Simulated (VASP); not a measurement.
# Ca (Im-3m) in VASP: a series of runs

Aim: see how the results for Ca move with the level of theory and the settings. Levels: r2SCAN, HSE06. Tasks: relaxation of cell and atoms, single point.

All numbers are computed with VASP 6.6.1; they aren't measurements. Logs are shortened: lines on timing, memory, paths and dates and some standing lists are left out, and cuts for length are marked.

## Step 1: The cell of the first run

The structure is cubic, space group Im-3m (No. 229). The conventional cell has a = 4.384 Å, b = 4.384 Å, c = 4.384 Å, α = 90.00°, β = 90.00°, γ = 90.00°. Within 5.0 Å of Ca (site symmetry m-3m) lie 14 Ca at 3.80 to 4.38 Å.

This isn't the form of Ca at room conditions, which is fcc.

## Step 2: Relaxation of cell and atoms, r2SCAN

POSCAR

```
Ca
1.0
   -2.1917583846      2.1917583846      2.1917583846
    2.1917583846     -2.1917583846      2.1917583846
    2.1917583846      2.1917583846     -2.1917583846
Ca
1
Direct
    0.0000000000      0.0000000000      0.0000000000
```

INCAR.step1

```
PREC = Accurate ; ENCUT = 600
ISMEAR = -1 ; SIGMA = 0.02
LREAL = False ; LASPH = True
NELM = 60 ; GGA = PE
ALGO = Normal ; EDIFF = 1E-4
LWAVE = True ; LCHARG = False
```

INCAR.step2

```
PREC = Accurate ; ENCUT = 600
EDIFF = 1E-6 ; ISMEAR = -1
SIGMA = 0.02 ; LREAL = False
LASPH = True ; NELM = 60
ALGO = Normal ; ISIF = 3
LWAVE = False ; LCHARG = False
METAGGA = R2SCAN ; LMIXTAU = True
IBRION = 2 ; NSW = 80
EDIFFG = -0.005 ; ISTART = 1
```

KPOINTS

```
regular mesh
0
Gamma
  8 8 8
```

Potentials or basis: VASP PAW PBE potentials, release 64 (Ca_sv).

The run is started by

```bash
cat potpaw_PBE.64/Ca_sv/POTCAR > POTCAR
cp INCAR.step1 INCAR
mpirun -np 1 vasp_std > vasp.out
cp INCAR.step2 INCAR
mpirun -np 1 vasp_std > vasp.out
```

OUTCAR:

```text
PREC = Accurate
   ENCUT = 600
   EDIFF = 1E-6
   ISMEAR = -1
   LREAL = False
   LASPH = True
   NELM = 60
   ISIF = 3
   METAGGA = R2SCAN
   IBRION = 2
   NSW = 80
   EDIFFG = -0.005
   ISTART = 1

 ion  position               nearest neighbor table
   1  0.000  0.000  0.000-

  LATTYP: Found a body centered cubic cell.
 ALAT       =     4.3835167692

  Lattice vectors:

 A1 = (  -2.1917583846,   2.1917583846,   2.1917583846)
 A2 = (   2.1917583846,  -2.1917583846,   2.1917583846)
 A3 = (   2.1917583846,   2.1917583846,  -2.1917583846)

Analysis of symmetry for initial positions (statically):
=====================================================================
 Subroutine PRICEL returns:
 Original cell was already a primitive cell.

 Routine SETGRP: Setting up the symmetry group for a
 body centered cubic supercell.

 Subroutine GETGRP returns: Found 48 space group operations
 (whereof 48 operations were pure point group operations)
 out of a pool of 48 trial point group operations.

The static configuration has the point symmetry O_h .

Analysis of symmetry for dynamics (positions and initial velocities):
=====================================================================
 Subroutine PRICEL returns:
 Original cell was already a primitive cell.

 Routine SETGRP: Setting up the symmetry group for a
 body centered cubic supercell.

 Subroutine GETGRP returns: Found 48 space group operations
 (whereof 48 operations were pure point group operations)
 out of a pool of 48 trial point group operations.

The dynamic configuration has the point symmetry O_h .

 Subroutine INISYM returns: Found 48 space group operations
 (whereof 48 operations are pure point group operations),
 and found     1 'primitive' translations

----------------------------------------------------------------------------------------

                                     Primitive cell

  volume of cell :      42.1151

  direct lattice vectors                    reciprocal lattice vectors
    -2.191758385  2.191758385  2.191758385     0.000000000  0.228127335  0.228127335
     2.191758385 -2.191758385  2.191758385     0.228127335  0.000000000  0.228127335
     2.191758385  2.191758385 -2.191758385     0.228127335  0.228127335  0.000000000

  length of vectors
     3.796236880  3.796236880  3.796236880     0.322620772  0.322620772  0.322620772

  position of ions in fractional coordinates (direct lattice)
     0.000000000  0.000000000  0.000000000

  ion indices of the primitive-cell ions
   primitive index   ion index
                 1           1

----------------------------------------------------------------------------------------

 KPOINTS: regular mesh

Automatic generation of k-mesh.
 Grid dimensions read from file:
 generate k-points for:    8    8    8

 Generating k-lattice:

  Cartesian coordinates                     Fractional coordinates (reciprocal lattice)
     0.000000000  0.028515917  0.028515917     0.125000000  0.000000000  0.000000000
     0.028515917  0.000000000  0.028515917     0.000000000  0.125000000  0.000000000
     0.028515917  0.028515917  0.000000000     0.000000000  0.000000000  0.125000000

  Length of vectors
     0.040327596  0.040327596  0.040327596

  Shift w.r.t. Gamma in fractional coordinates (k-lattice)
     0.000000000  0.000000000  0.000000000

 Subroutine IBZKPT returns following result:
 ===========================================

 Found     29 irreducible k-points:

 Following reciprocal coordinates:
            Coordinates               Weight
  0.000000  0.000000  0.000000      1.000000
  0.125000  0.000000  0.000000     12.000000
  0.250000  0.000000  0.000000     12.000000
  0.375000  0.000000  0.000000     12.000000
  0.500000  0.000000  0.000000      6.000000
  0.125000  0.125000  0.000000     24.000000
[... 16 lines left out ...]
 -0.250000  0.250000  0.250000      6.000000
 -0.375000  0.375000  0.250000     24.000000
 [... further k-points ...]
   k-points           NKPTS =     29   k-points in BZ     NKDIM =     29   number of bands    NBANDS=      9
   number of dos      NEDOS =    301   number of ions     NIONS =      1
   total plane-waves  NPLWV =  27000
   dimension x,y,z NGX =    30 NGY =   30 NGZ =   30
   dimension x,y,z NGXF=    60 NGYF=   60 NGZF=   60
   ions per type =               1
   NGX,Y,Z   is equivalent  to a cutoff of  13.14, 13.14, 13.14 a.u.
   NGXF,Y,Z  is equivalent  to a cutoff of  26.28, 26.28, 26.28 a.u.
 SYSTEM =  unknown system
   PREC   = accura    normal or accurate (medium, high low for compatibility)
   ISTART =      1    job   : 0-new  1-cont  2-samecut
   ICHARG =      0    charge: 1-file 2-atom 10-const
   ISPIN  =      1    spin polarized calculation?
   LNONCOLLINEAR =      F non collinear calculations
   LSORBIT =      F    spin-orbit coupling
   LASPH  =      T    aspherical Exc in radial PAW
   ENCUT  =  600.0 eV  44.10 Ry    6.64 a.u.   7.58  7.58  7.58*2*pi/ulx,y,z
   NELM   =     60;   NELMIN=  2; NELMDL=  0     # of ELM steps
   EDIFF  = 0.1E-05   stopping-criterion for ELM
   LREAL  =      F    real-space projection
   EDIFFG = -.5E-02   stopping-criterion for IOM
   NSW    =     80    number of steps for IOM
   IBRION =      2    ionic relax: 0-MD 1-quasi-New 2-CG
   NFREE  =      1    steps in history (QN), initial steepest desc. (CG)
   ISIF   =      3    stress and relaxation
   ISYM   =      2    0-nonsym 1-usesym 2-fastsym
   POTIM  = 0.5000    time-step for ionic-motion
   TEBEG  =    0.0;   TEEND  =   0.0 temperature during run
   PSTRESS=    0.0 pullay stress
   NELECT =      10.0000    total number of electrons
   NUPDOWN=      -1.0000    fix difference up-down
   EMIN   =  10.00;   EMAX   =-10.00  energy-range for DOS
   EFERMI =   0.00;   METHOD = LEGACY
   ISMEAR =    -1;   SIGMA  =   0.02  broadening in eV -4-tet -1-fermi 0-gaus
   EFERMI_NEDOS =   21; number of points for ismear=-14 and -15
   IALGO  =     38    algorithm
   IMIX   =      4    mixing-type and parameters
     AMIX     =   0.40;   BMIX     =  1.00
     AMIX_MAG =   1.60;   BMIX_MAG =  1.00
  volume/ion in A,a.u.               =      42.12       284.21
  Fermi-wavevector in a.u.,A,eV,Ry     =   1.013745  1.915701 13.982427  1.027679
  Thomas-Fermi vector in A             =   2.146932
   LORBIT       =      0    0 simple, 1 ext, 2 COOP (PROOUT), +10 PAW based schemes
   METAGGA = R2SCAN    functional components
   LHFCALC =     F    Hartree Fock is set to
   AEXX    =    0.0000 exact exchange contribution
   IVDW    =     0    specifies the selected vdW correction
   LEPSILON=     F    determine dielectric tensor
   LRPA    =     F    only Hartree local field effects (RPA)
 conjugate gradient relaxation of ions
 non-spin polarized calculation
  energy-cutoff  :      600.00
  volume of cell :       42.12
 maximum number of plane-waves:      1433
   NGX = 15   NGY = 15   NGZ = 15

--------------------------------------- Ionic step        1  -------------------------------------------

 number of electron      10.0000000 magnetization

 Free energy of the ion-electron system (eV)
  ---------------------------------------------------
  ext. energy  EPLUGINS =         0.00000000
  ---------------------------------------------------
  free energy    TOTEN  =        -7.01133528 eV

  energy without entropy =       -7.00879309  energy(sigma->0) =       -7.01006418

------------------------ aborting loop because EDIFF is reached ----------------------------------------

  FORCE on cell =-STRESS in cart. coord.  units (eV):
  Direction    XX          YY          ZZ          XY          YZ          ZX
  --------------------------------------------------------------------------------------
  -------------------------------------------------------------------------------------
  Total        0.1635544      0.1635544      0.1635544     -0.0000000      0.0000000      0.0000000
  in kB        6.2220697      6.2220697      6.2220697     -0.0000000      0.0000000      0.0000000
  external PRESSURE =       6.2220697 kB  Pullay stress =       0.0000000 kB
[... 55 lines left out ...]
  energy  without entropy=       -7.0113582784  energy(sigma->0) =       -7.01261631

--------------------------------------- Ionic step        3  -------------------------------------------

 number of electron      10.0000002 magnetization

 Free energy of the ion-electron system (eV)
  ---------------------------------------------------
  ext. energy  EPLUGINS =         0.00000000
  ---------------------------------------------------
  free energy    TOTEN  =        -7.01411731 eV

  energy without entropy =       -7.01161452  energy(sigma->0) =       -7.01286592

 E-fermi :   1.8895     XC(G=0):  -8.1195

 val. band max:        1.8863753138   @ k =   0.5000   0.5000   0.2500
 cond. band min:       1.9304740537   @ k =   0.3750   0.2500   0.0000
 fundamental gap:      0.0440987399
 Fermi energy:         1.8894797386

 k-point     1 :       0.0000    0.0000    0.0000
  band No.  band energies     occupation
      1     -41.9833      2.00000
      2     -22.0129      2.00000
      3     -22.0128      2.00000
      4     -22.0128      2.00000
      5      -2.3542      2.00000
      6       4.5410      0.00000
      7       4.5410      0.00000
      8       4.5410      0.00000
      9       5.6100      0.00000
[... 265 lines left out ...]
 k-point    24 :      -0.3750    0.3750    0.2500
  band No.  band energies     occupation
      1     -41.9662      2.00000
      2     -22.1115      2.00000
      3     -22.0756      2.00000
      4     -22.0622      2.00000
      5       0.8271      2.00000
      6       2.7839      0.00000
      7       4.3134      0.00000
      8       4.5060      0.00000
      9       5.6617      0.00000

 [... further k-points ...]

------------------------ aborting loop because EDIFF is reached ----------------------------------------

  FORCE on cell =-STRESS in cart. coord.  units (eV):
  Direction    XX          YY          ZZ          XY          YZ          ZX
  --------------------------------------------------------------------------------------
  -------------------------------------------------------------------------------------
  Total        0.0023329      0.0023329      0.0023329     -0.0000000      0.0000000      0.0000000
  in kB        0.0858618      0.0858618      0.0858618     -0.0000000      0.0000000      0.0000000
  external PRESSURE =       0.0858618 kB  Pullay stress =       0.0000000 kB
[... 16 lines left out ...]
  FREE ENERGIE OF THE ION-ELECTRON SYSTEM (eV)
  ---------------------------------------------------
  free  energy   TOTEN  =        -7.0141173135 eV

  energy  without entropy=       -7.0116145210  energy(sigma->0) =       -7.01286592

 reached required accuracy - stopping structural energy minimisation
```

Wall time 91 s (1 thread of Intel Xeon Platinum 8488C (Sapphire Rapids), shared host); peak memory 0.18 GiB.

Results:

* Free energy: -7.0141 eV
* Relaxed volume: 43.53 Å³/atom
* Relaxed cell: a = 3.838 Å, b = 3.838 Å, c = 3.838 Å, α = 109.47°, β = 109.47°, γ = 109.47°
* Space group after relaxing (to 0.1 Å): Im-3m (No. 229)
* Energy gained by relaxing: 2.8 meV/atom
* Ionic steps: 3
* Pressure after relaxing: 0.0 GPa
* Band gap on the k mesh: zero (bands 5 and 6 overlap by 0.55 eV)

Step by step:
```
step  energy change (eV)  largest force (eV/Å)  pressure (GPa)  volume (Å³)
   1              0.0000                0.0000            0.62        42.12
   2             -0.0025                0.0000            0.18        43.12
   3             -0.0028                0.0000            0.01        43.53
```

Final structure:
```xyz
1
Lattice="-2.2160 2.2160 2.2160 2.2160 -2.2160 2.2160 2.2160 2.2160 -2.2160" Properties=species:S:1:pos:R:3 pbc="T T T"
Ca    0.0000    0.0000    0.0000
```

Caveat: the PAW data sets were made with another functional, which shifts forces and pressure a little. Zero-point motion and thermal expansion aren't in these numbers.

## Step 3: Single point, HSE06

This run uses another cell than the first one, of 44.46 Å³/atom.

POSCAR

```
Ca
1.0
   -2.2316973993      2.2316973993      2.2316973993
    2.2316973993     -2.2316973993      2.2316973993
    2.2316973993      2.2316973993     -2.2316973993
Ca
1
Direct
    0.0000000000      0.0000000000      0.0000000000
```

INCAR.step1

```
SYSTEM = Ca
PREC     = Accurate       ! precision mode
ENCUT    = 520            ! plane-wave cutoff, eV
EDIFF    = 1E-5           ! SCF threshold, eV
ISMEAR   = -1             ! smearing method
SIGMA    = 0.02           ! smearing width, eV
LREAL    = .False.        ! projectors in reciprocal space
LASPH    = .True.         ! aspherical terms in the spheres
NELM     = 60             ! most SCF steps
ALGO     = Normal         ! electronic algorithm
ISIF     = 2              ! what is computed and relaxed
LWAVE    = .True.         ! write WAVECAR
LCHARG   = .False.        ! write CHGCAR
NBANDS   = 11             ! bands
GGA      = PE             ! functional
```

INCAR.step2

```
SYSTEM = Ca
PREC     = Accurate       ! precision mode
ENCUT    = 520            ! plane-wave cutoff, eV
EDIFF    = 1E-6           ! SCF threshold, eV
ISMEAR   = -1             ! smearing method
SIGMA    = 0.02           ! smearing width, eV
LREAL    = .False.        ! projectors in reciprocal space
LASPH    = .True.         ! aspherical terms in the spheres
NELM     = 60             ! most SCF steps
ALGO     = Normal         ! electronic algorithm
ISIF     = 2              ! what is computed and relaxed
LWAVE    = .False.        ! write WAVECAR
LCHARG   = .False.        ! write CHGCAR
GGA      = PE             ! functional
LHFCALC  = .True.         ! exact exchange
HFSCREEN = 0.2079         ! screening, 1/A
PRECFOCK = Normal       
NBANDS   = 11             ! bands
ISTART   = 1
```

KPOINTS

```
Automatic mesh
0
Gamma
  6 6 6
  0 0 0
```

Potentials or basis: VASP PAW PBE potentials, release 64 (Ca_sv).

The run is started by

```bash
cat potpaw_PBE.64/Ca_sv/POTCAR > POTCAR
cp INCAR.step1 INCAR
mpirun -np 1 vasp_std > vasp.out
cp INCAR.step2 INCAR
mpirun -np 1 vasp_std > vasp.out
```

Run time: 11 min. Hardware: 1 thread of Intel Xeon Platinum 8488C (Sapphire Rapids), shared host; peak memory 0.28 GiB.

Results (log left out):

```
Free energy            : -1.8126 eV
Pressure               : 0.0 GPa
Band gap on the k mesh : zero (bands 5 and 6 overlap by 0.74 eV)
```

Levels at points of the mesh, in eV from the Fermi level:
| k point | band 1 | band 2 | band 3 | band 4 | band 5 | band 6 | band 7 | band 8 | band 9 | band 10 |
| --- | --- | --- | --- | --- | --- | --- | --- | --- | --- | --- |
| (0.00, 0.00, 0.00) | -45.95 | -25.37 | -25.37 | -25.37 | -4.88 | 3.02 | 3.02 | 3.02 | 4.14 | 4.14 |
| (0.50, 0.00, 0.00) | -45.94 | -25.50 | -25.41 | -25.38 | -0.97 | -0.34 | 1.94 | 3.99 | 4.46 | 5.29 |
| (0.50, 0.50, 0.50) | -45.93 | -25.46 | -25.46 | -25.46 | 0.40 | 0.40 | 3.92 | 3.92 | 3.92 | 5.04 |

Caveat: the PAW data sets were made with another functional, which shifts forces and pressure a little.

The gap in the log of VASP goes by the Fermi energy; the results here count the filled bands.